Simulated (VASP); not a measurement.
# WC (P-6m2) in VASP: further runs

Runs on WC. Level: PBE. Tasks: single point.

All numbers are computed with VASP 6.6.1; they aren't measurements. Logs are shortened: lines on timing, memory, paths and dates and some standing lists are left out, and cuts for length are marked.

## Step 1: The cell of the first run

It takes space group P-6m2 (No. 187, hexagonal). The conventional cell has a = 3.010 Å, b = 3.010 Å, c = 2.644 Å, α = 90.00°, β = 90.00°, γ = 120.00°. W (site symmetry -6m2) has 6 C at 2.18 Å and 8 W at 2.64 to 3.01 Å within 3.1 Å. C (site symmetry -6m2) has 6 W at 2.18 Å and 8 C at 2.64 to 3.01 Å within 3.1 Å.

## Step 2: Single point, PBE

The input, INCAR:

```
SYSTEM = WC
ALGO = Normal
EDIFF = 1E-6
ENCUT = 600
GGA = PE
GGA_COMPAT = .FALSE.
ISIF = 2
ISMEAR = -1
LASPH = .TRUE.
LCHARG = .FALSE.
LREAL = .FALSE.
LWAVE = .FALSE.
NBANDS = 16
NELM = 120
PREC = Accurate
SIGMA = 0.1
```

The input, KPOINTS:

```
k-points
0
G
  12 12 11
  0 0 0
```

The input, POSCAR:

```
WC
1.0
    3.0103904262      0.0000000000      0.0000000000
   -1.5051952131      2.6070747541      0.0000000000
    0.0000000000      0.0000000000      2.6441927179
W C
1 1
Direct
    0.0000000000      0.0000000000      0.0000000000
    0.6666666667      0.3333333333      0.5000000000
```

Potentials or basis: VASP PAW PBE potentials, release 64 (W_sv, C).

On the command line:

```console
$ cat potpaw_PBE.64/W_sv/POTCAR potpaw_PBE.64/C/POTCAR > POTCAR
$ mpirun -np 1 vasp_std > vasp.out
```

OUTCAR:

```text
SYSTEM = WC
   EDIFF = 1E-6
   ENCUT = 600
   GGA = PE
   ISIF = 2
   ISMEAR = -1
   LASPH = .TRUE.
   LREAL = .FALSE.
   NELM = 120
   PREC = Accurate

 ion  position               nearest neighbor table
   1  0.000  0.000  0.000-   2 2.18   2 2.18   2 2.18   2 2.18   2 2.18   2 2.18
   2  0.667  0.333  0.500-   1 2.18   1 2.18   1 2.18   1 2.18   1 2.18   1 2.18

  LATTYP: Found a hexagonal cell.
 ALAT       =     3.0103904262
 C/A-ratio  =     0.8783554103

  Lattice vectors:

 A1 = (   3.0103904262,   0.0000000000,   0.0000000000)
 A2 = (  -1.5051952131,   2.6070747541,   0.0000000000)
 A3 = (   0.0000000000,   0.0000000000,   2.6441927179)

Analysis of symmetry for initial positions (statically):
=====================================================================
 Subroutine PRICEL returns:
 Original cell was already a primitive cell.

 Routine SETGRP: Setting up the symmetry group for a
 hexagonal supercell.

 Subroutine GETGRP returns: Found 12 space group operations
 (whereof 12 operations were pure point group operations)
 out of a pool of 24 trial point group operations.

The static configuration has the point symmetry D_3h.

Analysis of symmetry for dynamics (positions and initial velocities):
=====================================================================
 Subroutine PRICEL returns:
 Original cell was already a primitive cell.

 Routine SETGRP: Setting up the symmetry group for a
 hexagonal supercell.

 Subroutine GETGRP returns: Found 12 space group operations
 (whereof 12 operations were pure point group operations)
 out of a pool of 24 trial point group operations.

The dynamic configuration has the point symmetry D_3h.

 Subroutine INISYM returns: Found 12 space group operations
 (whereof 12 operations are pure point group operations),
 and found     1 'primitive' translations

----------------------------------------------------------------------------------------

                                     Primitive cell

  volume of cell :      20.7525

  direct lattice vectors                    reciprocal lattice vectors
     3.010390426  0.000000000  0.000000000     0.332182826  0.191785832  0.000000000
    -1.505195213  2.607074754  0.000000000     0.000000000  0.383571663  0.000000000
     0.000000000  0.000000000  2.644192718     0.000000000  0.000000000  0.378187260

  length of vectors
     3.010390426  3.010390573  2.644192718     0.383571682  0.383571663  0.378187260

  position of ions in fractional coordinates (direct lattice)
     0.000000000  0.000000000  0.000000000
     0.666666667  0.333333333  0.500000000

  ion indices of the primitive-cell ions
   primitive index   ion index
                 1           1
                 2           2

----------------------------------------------------------------------------------------

 KPOINTS: k-points

Automatic generation of k-mesh.
 Grid dimensions read from file:
 generate k-points for:   12   12   11

 Generating k-lattice:

  Cartesian coordinates                     Fractional coordinates (reciprocal lattice)
     0.027681902  0.015982153  0.000000000     0.083333333  0.000000000  0.000000000
     0.000000000  0.031964305  0.000000000     0.000000000  0.083333333  0.000000000
     0.000000000  0.000000000  0.034380660     0.000000000  0.000000000  0.090909091

  Length of vectors
     0.031964307  0.031964305  0.034380660

  Shift w.r.t. Gamma in fractional coordinates (k-lattice)
     0.000000000  0.000000000  0.000000000

 Subroutine IBZKPT returns following result:
 ===========================================

 Found    114 irreducible k-points:

 Following reciprocal coordinates:
            Coordinates               Weight
  0.000000  0.000000  0.000000      1.000000
  0.083333  0.000000  0.000000      6.000000
  0.166667 -0.000000  0.000000      6.000000
  0.250000 -0.000000  0.000000      6.000000
  0.333333  0.000000  0.000000      6.000000
  0.416667  0.000000  0.000000      6.000000
[... 16 lines left out ...]
  0.250000 -0.000000  0.090909     12.000000
  0.333333  0.000000  0.090909     12.000000
 [... further k-points ...]
   k-points           NKPTS =    114   k-points in BZ     NKDIM =    114   number of bands    NBANDS=     16
   number of dos      NEDOS =    301   number of ions     NIONS =      2
   total plane-waves  NPLWV =  13824
   dimension x,y,z NGX =    24 NGY =   24 NGZ =   24
   dimension x,y,z NGXF=    48 NGYF=   48 NGZF=   48
   ions per type =               1   1
   NGX,Y,Z   is equivalent  to a cutoff of  13.25, 13.25, 15.09 a.u.
   NGXF,Y,Z  is equivalent  to a cutoff of  26.51, 26.51, 30.18 a.u.
 SYSTEM =  WC
   PREC   = accura    normal or accurate (medium, high low for compatibility)
   ISTART =      0    job   : 0-new  1-cont  2-samecut
   ICHARG =      2    charge: 1-file 2-atom 10-const
   ISPIN  =      1    spin polarized calculation?
   LNONCOLLINEAR =      F non collinear calculations
   LSORBIT =      F    spin-orbit coupling
   LASPH  =      T    aspherical Exc in radial PAW
   ENCUT  =  600.0 eV  44.10 Ry    6.64 a.u.   6.01  6.01  5.28*2*pi/ulx,y,z
   NELM   =    120;   NELMIN=  2; NELMDL= -5     # of ELM steps
   EDIFF  = 0.1E-05   stopping-criterion for ELM
   LREAL  =      F    real-space projection
   EDIFFG = 0.1E-04   stopping-criterion for IOM
   NSW    =      0    number of steps for IOM
   IBRION =     -1    ionic relax: 0-MD 1-quasi-New 2-CG
   NFREE  =      0    steps in history (QN), initial steepest desc. (CG)
   ISIF   =      2    stress and relaxation
   ISYM   =      2    0-nonsym 1-usesym 2-fastsym
   POTIM  = 0.5000    time-step for ionic-motion
   TEBEG  =    0.0;   TEEND  =   0.0 temperature during run
   PSTRESS=    0.0 pullay stress
   NELECT =      18.0000    total number of electrons
   NUPDOWN=      -1.0000    fix difference up-down
   EMIN   =  10.00;   EMAX   =-10.00  energy-range for DOS
   EFERMI =   0.00;   METHOD = LEGACY
   ISMEAR =    -1;   SIGMA  =   0.10  broadening in eV -4-tet -1-fermi 0-gaus
   EFERMI_NEDOS =   21; number of points for ismear=-14 and -15
   IALGO  =     38    algorithm
   IMIX   =      4    mixing-type and parameters
     AMIX     =   0.40;   BMIX     =  1.00
     AMIX_MAG =   1.60;   BMIX_MAG =  1.00
  volume/ion in A,a.u.               =      10.38        70.02
  Fermi-wavevector in a.u.,A,eV,Ry     =   1.561262  2.950358 33.164743  2.437540
  Thomas-Fermi vector in A             =   2.664353
   LORBIT       =      0    0 simple, 1 ext, 2 COOP (PROOUT), +10 PAW based schemes
   GGA     = PE    functional components
   LHFCALC =     F    Hartree Fock is set to
   AEXX    =    0.0000 exact exchange contribution
   IVDW    =     0    specifies the selected vdW correction
   LEPSILON=     F    determine dielectric tensor
   LRPA    =     F    only Hartree local field effects (RPA)
 non-spin polarized calculation
  energy-cutoff  :      600.00
  volume of cell :       20.75
 maximum number of plane-waves:       711
   NGX = 13   NGY = 13   NGZ = 11

 number of electron      17.9999997 magnetization

 Free energy of the ion-electron system (eV)
  ---------------------------------------------------
  ext. energy  EPLUGINS =         0.00000000
  ---------------------------------------------------
  free energy    TOTEN  =       -22.08810686 eV

  energy without entropy =      -22.07314506  energy(sigma->0) =      -22.08062596

 E-fermi :  11.2001     XC(G=0): -13.7672

 val. band max:       11.1940617234   @ k =   0.4167   0.0833   0.4545
 cond. band min:      11.2205855206   @ k =   0.0833   0.0833   0.4545
 fundamental gap:      0.0265237972
 Fermi energy:        11.2000970875

 k-point     1 :       0.0000    0.0000    0.0000
  band No.  band energies     occupation
      1     -62.8645      2.00000
      2     -26.8864      2.00000
      3     -26.8864      2.00000
      4     -26.5503      2.00000
      5      -3.4155      2.00000
      6       6.7399      2.00000
[... 8 lines left out ...]
     15      26.2724      0.00000
     16      27.1700      0.00000

 k-point     2 :       0.0833    0.0000    0.0000
  band No.  band energies     occupation
      1     -62.8619      2.00000
      2     -26.9293      2.00000
      3     -26.8962      2.00000
      4     -26.5455      2.00000
      5      -3.2465      2.00000
      6       6.4963      2.00000
[... 8 lines left out ...]
     15      25.6286      0.00000
     16      27.5157      0.00000

 k-point     3 :       0.1667   -0.0000    0.0000
  band No.  band energies     occupation
      1     -62.8551      2.00000
      2     -27.0451      2.00000
      3     -26.9230      2.00000
      4     -26.5326      2.00000
      5      -2.7694      2.00000
      6       5.8382      2.00000
[... 8 lines left out ...]
     15      25.1444      0.00000
     16      28.4552      0.00000

 k-point     4 :       0.2500   -0.0000    0.0000
  band No.  band energies     occupation
      1     -62.8457      2.00000
      2     -27.1999      2.00000
      3     -26.9592      2.00000
      4     -26.5148      2.00000
      5      -2.0726      2.00000
      6       5.0849      2.00000
[... 8 lines left out ...]
     15      25.1589      0.00000
     16      28.9624      0.00000

 k-point     5 :       0.3333    0.0000    0.0000
  band No.  band energies     occupation
      1     -62.8363      2.00000
      2     -27.3510      2.00000
      3     -26.9952      2.00000
      4     -26.4969      2.00000
      5      -1.3028      2.00000
      6       4.4478      2.00000
[... 8 lines left out ...]
     15      25.6681      0.00000
     16      27.2061      0.00000

 k-point     6 :       0.4167    0.0000    0.0000
  band No.  band energies     occupation
      1     -62.8294      2.00000
      2     -27.4594      2.00000
      3     -27.0214      2.00000
      4     -26.4838      2.00000
      5      -0.6701      2.00000
      6       4.0320      2.00000
[... 8 lines left out ...]
     15      24.7630      0.00000
     16      27.5431      0.00000

 k-point     7 :       0.5000   -0.0000    0.0000
  band No.  band energies     occupation
      1     -62.8269      2.00000
      2     -27.4986      2.00000
      3     -27.0309      2.00000
      4     -26.4790      2.00000
      5      -0.4177      2.00000
      6       3.8877      2.00000
[... 8 lines left out ...]
     15      24.0577      0.00000
     16      28.1875      0.00000

 k-point     8 :       0.0833    0.0833    0.0000
  band No.  band energies     occupation
      1     -62.8573      2.00000
      2     -27.0065      2.00000
      3     -26.9167      2.00000
      4     -26.5367      2.00000
      5      -2.9230      2.00000
      6       6.0407      2.00000
[... 8 lines left out ...]
     15      25.2458      0.00000
     16      28.0877      0.00000

 k-point     9 :       0.1667    0.0833    0.0000
  band No.  band energies     occupation
      1     -62.8492      2.00000
      2     -27.1361      2.00000
      3     -26.9538      2.00000
      4     -26.5213      2.00000
      5      -2.3323      2.00000
      6       5.3610      2.00000
[... 8 lines left out ...]
     15      25.1088      0.00000
     16      28.8936      0.00000
[... 172 lines left out ...]
 k-point    19 :       0.3333    0.3333    0.0000
  band No.  band energies     occupation
      1     -62.8222      2.00000
      2     -27.3425      2.00000
      3     -27.2886      2.00000
      4     -26.4701      2.00000
      5       0.2251      2.00000
      6       4.2407      2.00000
[... 8 lines left out ...]
     15      26.0936      0.00000
     16      26.2920      0.00000

 k-point    20 :       0.0000    0.0000    0.0909
  band No.  band energies     occupation
      1     -62.8570      2.00000
      2     -26.8755      2.00000
      3     -26.8755      2.00000
      4     -26.6634      2.00000
      5      -3.1863      2.00000
      6       6.8350      2.00000
[... 8 lines left out ...]
     15      26.8151      0.00000
     16      27.2905      0.00000

 k-point    21 :       0.0833    0.0000    0.0909
  band No.  band energies     occupation
      1     -62.8544      2.00000
      2     -26.9182      2.00000
      3     -26.8852      2.00000
      4     -26.6582      2.00000
      5      -3.0226      2.00000
      6       6.6426      2.00000
[... 8 lines left out ...]
     15      25.7660      0.00000
     16      27.5810      0.00000

 k-point    22 :       0.1667   -0.0000    0.0909
  band No.  band energies     occupation
      1     -62.8476      2.00000
      2     -27.0331      2.00000
      3     -26.9117      2.00000
      4     -26.6440      2.00000
      5      -2.5624      2.00000
      6       5.9928      2.00000
[... 8 lines left out ...]
     15      24.9951      0.00000
     16      28.4019      0.00000

 k-point    23 :       0.2500   -0.0000    0.0909
  band No.  band energies     occupation
      1     -62.8382      2.00000
      2     -27.1867      2.00000
      3     -26.9476      2.00000
      4     -26.6248      2.00000
      5      -1.8948      2.00000
      6       5.2268      2.00000
[... 8 lines left out ...]
     15      24.8389      0.00000
     16      28.8501      0.00000

 k-point    24 :       0.3333    0.0000    0.0909
  band No.  band energies     occupation
      1     -62.8289      2.00000
      2     -27.3365      2.00000
      3     -26.9833      2.00000
      4     -26.6056      2.00000
      5      -1.1644      2.00000
      6       4.5663      2.00000
[... 8 lines left out ...]
     15      25.2148      0.00000
     16      27.3470      0.00000

 [... further k-points ...]
[... 5 lines left out ...]
  --------------------------------------------------------------------------------------
  -------------------------------------------------------------------------------------
  Total       -1.5364457     -1.5364459      8.8281499      0.0000000      0.0000000      0.0000000
  in kB     -118.6201311   -118.6201465    681.5706336      0.0000000      0.0000000      0.0000000
  external PRESSURE =     148.1101187 kB  Pullay stress =       0.0000000 kB

 VOLUME and BASIS-vectors are now :
 -----------------------------------------------------------------------------
  energy-cutoff  :      600.00
  volume of cell :       20.75
      direct lattice vectors                 reciprocal lattice vectors
     3.010390426  0.000000000  0.000000000     0.332182826  0.191785832  0.000000000
    -1.505195213  2.607074754  0.000000000     0.000000000  0.383571663  0.000000000
     0.000000000  0.000000000  2.644192718     0.000000000  0.000000000  0.378187260

 POSITION                                       TOTAL-FORCE (eV/Angst)
 -----------------------------------------------------------------------------------
      0.00000      0.00000      0.00000        -0.000000      0.000000      0.000000
      1.50520      0.86902      1.32210         0.000000     -0.000000      0.000000
 -----------------------------------------------------------------------------------
    total drift:                               -0.000000      0.000001      0.000000

  FREE ENERGIE OF THE ION-ELECTRON SYSTEM (eV)
  ---------------------------------------------------
  free  energy   TOTEN  =       -22.0881068604 eV

  energy  without entropy=      -22.0731450644  energy(sigma->0) =      -22.08062596
```

It took 23 s on 1 thread of Intel Xeon 8481C, shared host; peak memory 0.18 GiB.

What came out:

```
Free energy            : -22.0881 eV
Pressure               : 14.8 GPa
Band gap on the k mesh : zero (bands 9 and 10 overlap by 1.72 eV)
```

Stress tensor (GPa, compression positive):
```
-11.86   0.00   0.00
  0.00 -11.86   0.00
  0.00   0.00  68.16
```

Caveat: the stress differs along the axes, from -12 to 68 GPa; spin-orbit coupling is left out, which moves the levels of the heavy elements.

## Step 3: Single point, PBE

The input, INCAR:

```
PREC = Accurate
ENCUT = 600
EDIFF = 1E-6
ISMEAR = -1
SIGMA = 0.1
LREAL = F
LASPH = T
NELM = 120
ALGO = Normal
ISIF = 2
LWAVE = F
LCHARG = F
GGA = PE
NBANDS = 16
GGA_COMPAT = F
```

The input, KPOINTS:

```
Automatic mesh
0
Gamma
  12 12 11
```

The input, POSCAR:

```
WC
1.0
    2.9741171302      0.0000000000      0.0000000000
   -1.4870585651      2.5756611563      0.0000000000
    0.0000000000      0.0000000000      2.7090849044
W C
1 1
Direct
    0.0000000000      0.0000000000      0.0000000000
    0.6666666667      0.3333333333      0.5000000000
```

Potentials or basis: VASP PAW PBE potentials, release 64 (W_sv, C).

On the command line:

```console
$ cat potpaw_PBE.64/W_sv/POTCAR potpaw_PBE.64/C/POTCAR > POTCAR
$ mpirun -np 1 vasp_std > vasp.out
```

Run time: 25 s. Hardware: 1 thread of Intel Xeon (Emerald Rapids), shared host; peak memory 0.17 GiB.

The run converged. Its results:

| Item | Value |
| --- | --- |
| Free energy | -22.2946 eV |
| Pressure | 11.2 GPa |
| Band gap on the k mesh | zero (bands 9 and 10 overlap by 1.33 eV) |

Stress tensor (GPa, compression positive):
```
-6.08  0.00  0.00
 0.00 -6.08  0.00
 0.00  0.00 45.66
```

Levels at points of the mesh, in eV from the Fermi level:
| k point | band 6 | band 7 | band 8 | band 9 | band 10 | band 11 | band 12 | band 13 |
| --- | --- | --- | --- | --- | --- | --- | --- | --- |
| (0.00, 0.00, 0.00) | -4.36 | -3.89 | -3.89 | 0.74 | 3.39 | 3.39 | 5.70 | 5.85 |
| (0.50, 0.00, 0.00) | -7.21 | -3.69 | -2.84 | -0.98 | 2.64 | 4.04 | 4.05 | 7.17 |

Caveat: the stress differs along the axes, from -6 to 46 GPa; spin-orbit coupling is left out, which moves the levels of the heavy elements.

The gap in the log of VASP goes by the Fermi energy; the results here count the filled bands.